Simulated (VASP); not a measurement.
# HfTe2 in VASP: single point with PBE

Aim: the single point of HfTe2 with PBE.

Everything below comes from runs of VASP 6.6.1. Logs are shortened: lines on timing, memory, paths and dates and some standing lists are left out, and cuts for length are marked.

## Step 1: The cell of the first run

The cell holds a slab with vacuum, 3 atoms: a = 3.992 Å, b = 3.992 Å, c = 18.478 Å, α = 90.00°, β = 90.00°, γ = 120.00°.

## Step 2: Single point, PBE

File INCAR:

```
SYSTEM = HfTe2
PREC = Accurate
ENCUT = 400
EDIFF = 1E-6
ISMEAR = -1
SIGMA = 0.02
LREAL = .False.
LASPH = .True.
NELM = 120
ALGO = Normal
ISIF = 2
LWAVE = .False.
LCHARG = .False.
GGA = PE
NBANDS = 18
GGA_COMPAT = .False.
NELMDL = -8
```

File KPOINTS:

```
regular mesh
0
Gamma
  10 10 1
  0 0 0
```

File POSCAR:

```
HfTe2
1.0
    3.9924001523      0.0000000000      0.0000000000
   -1.9962000762      3.4575199540      0.0000000000
    0.0000000000      0.0000000000     18.4782157384
Hf Te
1 2
Direct
    0.0005530000      0.0053640000      0.5010540000
    0.6697710000      0.3422280000      0.4031240000
    0.3234780000      0.6718020000      0.5944580000
```

Potentials or basis: VASP PAW PBE potentials, release 64 (Hf_pv, Te).

On the command line:

```sh
$ cat potpaw_PBE.64/Hf_pv/POTCAR potpaw_PBE.64/Te/POTCAR > POTCAR
$ mpirun -np 1 vasp_std > vasp.out
```

OUTCAR:

```text
SYSTEM = HfTe2
   PREC = Accurate
   ENCUT = 400
   EDIFF = 1E-6
   ISMEAR = -1
   LREAL = .False.
   LASPH = .True.
   NELM = 120
   ISIF = 2
   GGA = PE
   NELMDL = -8

 ion  position               nearest neighbor table
   1  0.001  0.005  0.501-   3 2.85   3 2.88   3 2.91   2 2.92   2 2.93   2 2.94
   2  0.670  0.342  0.403-   1 2.92   1 2.93   1 2.94
   3  0.323  0.672  0.594-   1 2.85   1 2.88   1 2.91

  LATTYP: Found a hexagonal cell.
 ALAT       =     3.9924001523
 C/A-ratio  =     4.6283476189

  Lattice vectors:

 A1 = (   3.9924001523,   0.0000000000,   0.0000000000)
 A2 = (  -1.9962000762,   3.4575199540,   0.0000000000)
 A3 = (   0.0000000000,   0.0000000000,  18.4782157384)

Analysis of symmetry for initial positions (statically):
=====================================================================
 Subroutine PRICEL returns:
 Original cell was already a primitive cell.

 Routine SETGRP: Setting up the symmetry group for a
 hexagonal supercell.

 Subroutine GETGRP returns: Found  1 space group operations
 (whereof  1 operations were pure point group operations)
 out of a pool of 24 trial point group operations.

The static configuration has the point symmetry C_1 .

Analysis of symmetry for dynamics (positions and initial velocities):
=====================================================================
 Subroutine PRICEL returns:
 Original cell was already a primitive cell.

 Routine SETGRP: Setting up the symmetry group for a
 hexagonal supercell.

 Subroutine GETGRP returns: Found  1 space group operations
 (whereof  1 operations were pure point group operations)
 out of a pool of 24 trial point group operations.

The dynamic configuration has the point symmetry C_1 .

 Subroutine INISYM returns: Found  1 space group operations
 (whereof  1 operations are pure point group operations),
 and found     1 'primitive' translations

----------------------------------------------------------------------------------------

                                     Primitive cell

  volume of cell :     255.0697

  direct lattice vectors                    reciprocal lattice vectors
     3.992400152  0.000000000  0.000000000     0.250475895  0.144612325  0.000000000
    -1.996200076  3.457519954  0.000000000     0.000000000  0.289224650  0.000000000
     0.000000000  0.000000000 18.478215738     0.000000000  0.000000000  0.054117779

  length of vectors
     3.992400152  3.992400152 18.478215738     0.289224650  0.289224650  0.054117779

  position of ions in fractional coordinates (direct lattice)
     0.000553000  0.005364000  0.501054000
     0.669771000  0.342228000  0.403124000
     0.323478000  0.671802000  0.594458000

  ion indices of the primitive-cell ions
   primitive index   ion index
                 1           1
                 2           2
                 3           3

----------------------------------------------------------------------------------------

 KPOINTS: regular mesh

Automatic generation of k-mesh.
 Grid dimensions read from file:
 generate k-points for:   10   10    1

 Generating k-lattice:

  Cartesian coordinates                     Fractional coordinates (reciprocal lattice)
     0.025047589  0.014461233  0.000000000     0.100000000  0.000000000  0.000000000
     0.000000000  0.028922465  0.000000000     0.000000000  0.100000000  0.000000000
     0.000000000  0.000000000  0.054117779     0.000000000  0.000000000  1.000000000

  Length of vectors
     0.028922465  0.028922465  0.054117779

  Shift w.r.t. Gamma in fractional coordinates (k-lattice)
     0.000000000  0.000000000  0.000000000

 Subroutine IBZKPT returns following result:
 ===========================================

 Found     52 irreducible k-points:

 Following reciprocal coordinates:
            Coordinates               Weight
  0.000000  0.000000  0.000000      1.000000
  0.100000  0.000000  0.000000      2.000000
  0.000000  0.100000  0.000000      2.000000
 -0.100000  0.100000  0.000000      2.000000
  0.200000  0.000000  0.000000      2.000000
  0.000000  0.200000  0.000000      2.000000
[... 16 lines left out ...]
 -0.200000  0.300000  0.000000      2.000000
  0.100000  0.200000  0.000000      2.000000
 [... further k-points ...]
   k-points           NKPTS =     52   k-points in BZ     NKDIM =     52   number of bands    NBANDS=     18
   number of dos      NEDOS =    301   number of ions     NIONS =      3
   total plane-waves  NPLWV =  98784
   dimension x,y,z NGX =    28 NGY =   28 NGZ =  126
   dimension x,y,z NGXF=    56 NGYF=   56 NGZF=  252
   ions per type =               1   2
   NGX,Y,Z   is equivalent  to a cutoff of  11.66, 11.66, 11.34 a.u.
   NGXF,Y,Z  is equivalent  to a cutoff of  23.32, 23.32, 22.67 a.u.
 SYSTEM =  HfTe2
   PREC   = accura    normal or accurate (medium, high low for compatibility)
   ISTART =      0    job   : 0-new  1-cont  2-samecut
   ICHARG =      2    charge: 1-file 2-atom 10-const
   ISPIN  =      1    spin polarized calculation?
   LNONCOLLINEAR =      F non collinear calculations
   LSORBIT =      F    spin-orbit coupling
   LASPH  =      T    aspherical Exc in radial PAW
   ENCUT  =  400.0 eV  29.40 Ry    5.42 a.u.   6.51  6.51 30.13*2*pi/ulx,y,z
   NELM   =    120;   NELMIN=  2; NELMDL= -8     # of ELM steps
   EDIFF  = 0.1E-05   stopping-criterion for ELM
   LREAL  =      F    real-space projection
   EDIFFG = 0.1E-04   stopping-criterion for IOM
   NSW    =      0    number of steps for IOM
   IBRION =     -1    ionic relax: 0-MD 1-quasi-New 2-CG
   NFREE  =      0    steps in history (QN), initial steepest desc. (CG)
   ISIF   =      2    stress and relaxation
   ISYM   =      2    0-nonsym 1-usesym 2-fastsym
   POTIM  = 0.5000    time-step for ionic-motion
   TEBEG  =    0.0;   TEEND  =   0.0 temperature during run
   PSTRESS=    0.0 pullay stress
   NELECT =      22.0000    total number of electrons
   NUPDOWN=      -1.0000    fix difference up-down
   EMIN   =  10.00;   EMAX   =-10.00  energy-range for DOS
   EFERMI =   0.00;   METHOD = LEGACY
   ISMEAR =    -1;   SIGMA  =   0.02  broadening in eV -4-tet -1-fermi 0-gaus
   EFERMI_NEDOS =   21; number of points for ismear=-14 and -15
   IALGO  =     38    algorithm
   IMIX   =      4    mixing-type and parameters
     AMIX     =   0.40;   BMIX     =  1.00
     AMIX_MAG =   1.60;   BMIX_MAG =  1.00
  volume/ion in A,a.u.               =      85.02       573.76
  Fermi-wavevector in a.u.,A,eV,Ry     =   0.723318  1.366873  7.118424  0.523189
  Thomas-Fermi vector in A             =   1.813504
   LORBIT       =      0    0 simple, 1 ext, 2 COOP (PROOUT), +10 PAW based schemes
   GGA     = PE    functional components
   LHFCALC =     F    Hartree Fock is set to
   AEXX    =    0.0000 exact exchange contribution
   IVDW    =     0    specifies the selected vdW correction
   LEPSILON=     F    determine dielectric tensor
   LRPA    =     F    only Hartree local field effects (RPA)
 non-spin polarized calculation
  energy-cutoff  :      400.00
  volume of cell :      255.07
 maximum number of plane-waves:      4693
 NGX is ok and might be reduce to    28
   NGX = 13   NGY = 13   NGZ = 61

 number of electron      22.0000001 magnetization

 Free energy of the ion-electron system (eV)
  ---------------------------------------------------
  ext. energy  EPLUGINS =         0.00000000
  ---------------------------------------------------
  free energy    TOTEN  =       -18.65260040 eV

  energy without entropy =      -18.65113772  energy(sigma->0) =      -18.65186906

 E-fermi :  -1.1092     XC(G=0):  -4.0119

 val. band max:       -1.1110315098   @ k =   0.0000   0.5000   0.0000
 cond. band min:      -1.0931446739   @ k =   0.5000   0.0000   0.0000
 fundamental gap:      0.0178868359
 Fermi energy:        -1.1091712255

 k-point     1 :       0.0000    0.0000    0.0000
  band No.  band energies     occupation
      1     -32.8165      2.00000
      2     -32.8114      2.00000
      3     -32.8051      2.00000
      4     -13.0214      2.00000
      5     -12.0227      2.00000
      6      -5.5425      2.00000
[... 10 lines left out ...]
     17       2.9807      0.00000
     18       3.2802      0.00000

 k-point     2 :       0.1000    0.0000    0.0000
  band No.  band energies     occupation
      1     -32.8223      2.00000
      2     -32.8128      2.00000
      3     -32.8039      2.00000
      4     -12.9242      2.00000
      5     -11.9876      2.00000
      6      -5.4280      2.00000
[... 10 lines left out ...]
     17       2.9445      0.00000
     18       3.4918      0.00000

 k-point     3 :       0.0000    0.1000    0.0000
  band No.  band energies     occupation
      1     -32.8203      2.00000
      2     -32.8148      2.00000
      3     -32.8038      2.00000
      4     -12.9234      2.00000
      5     -11.9885      2.00000
      6      -5.4268      2.00000
[... 10 lines left out ...]
     17       2.9598      0.00000
     18       3.4937      0.00000

 k-point     4 :      -0.1000    0.1000    0.0000
  band No.  band energies     occupation
      1     -32.8195      2.00000
      2     -32.8156      2.00000
      3     -32.8039      2.00000
      4     -12.9231      2.00000
      5     -11.9889      2.00000
      6      -5.4264      2.00000
[... 375 lines left out ...]
      4     -12.4060      2.00000
      5     -11.8131      2.00000
      6      -4.9320      2.00000
[... 10 lines left out ...]
     17       3.9192      0.00000
     18       4.2366      0.00000

 k-point    23 :      -0.2000    0.3000    0.0000
  band No.  band energies     occupation
      1     -32.8438      2.00000
      2     -32.8255      2.00000
      3     -32.7978      2.00000
      4     -12.4029      2.00000
      5     -11.8162      2.00000
      6      -4.9302      2.00000
[... 10 lines left out ...]
     17       3.9263      0.00000
     18       4.2102      0.00000

 k-point    24 :       0.1000    0.2000    0.0000
  band No.  band energies     occupation
      1     -32.8466      2.00000
      2     -32.8224      2.00000
      3     -32.7978      2.00000
      4     -12.4081      2.00000
      5     -11.8110      2.00000
      6      -4.9334      2.00000
[... 10 lines left out ...]
     17       3.9149      0.00000
     18       4.2353      0.00000

 [... further k-points ...]

------------------------ aborting loop because EDIFF is reached ----------------------------------------

  FORCE on cell =-STRESS in cart. coord.  units (eV):
  Direction    XX          YY          ZZ          XY          YZ          ZX
  --------------------------------------------------------------------------------------
  -------------------------------------------------------------------------------------
  Total       -0.2846591     -0.2294317     -0.2320655     -0.1434773      0.0833885      0.3712433
  in kB       -1.7880385     -1.4411371     -1.4576806     -0.9012289      0.5237910      2.3319028
  external PRESSURE =      -1.5622854 kB  Pullay stress =       0.0000000 kB

 VOLUME and BASIS-vectors are now :
 -----------------------------------------------------------------------------
  energy-cutoff  :      400.00
  volume of cell :      255.07
      direct lattice vectors                 reciprocal lattice vectors
     3.992400152  0.000000000  0.000000000     0.250475895  0.144612325  0.000000000
    -1.996200076  3.457519954  0.000000000     0.000000000  0.289224650  0.000000000
     0.000000000  0.000000000 18.478215738     0.000000000  0.000000000  0.054117779

 POSITION                                       TOTAL-FORCE (eV/Angst)
 -----------------------------------------------------------------------------------
     -0.00850      0.01855      9.25858        -0.074258      0.015653     -0.501981
      1.99084      1.18326      7.44901        -0.068748     -0.031192      0.305160
     -0.04960      2.32277     10.98452         0.143006      0.015539      0.196820
 -----------------------------------------------------------------------------------
    total drift:                                0.000017      0.000072      0.000010

  FREE ENERGIE OF THE ION-ELECTRON SYSTEM (eV)
  ---------------------------------------------------
  free  energy   TOTEN  =       -18.6526004049 eV

  energy  without entropy=      -18.6511377229  energy(sigma->0) =      -18.65186906
```

Wall time 6.5 min (1 thread of Intel Xeon 8481C, shared host); peak memory 0.39 GiB.

Results:

* Free energy: -18.6526 eV
* Largest force: 0.508 eV/Å
* Band gap on the k mesh: zero (bands 11 and 12 overlap by 0.29 eV)

Forces in eV/Å, atoms in the order of the input:
```
Hf  -0.074  0.016 -0.502
Te  -0.069 -0.031  0.305
Te   0.143  0.016  0.197
```

Caveat: there is no dipole correction, which matters where the two faces differ; spin-orbit coupling is left out, which moves the levels of the heavy elements.
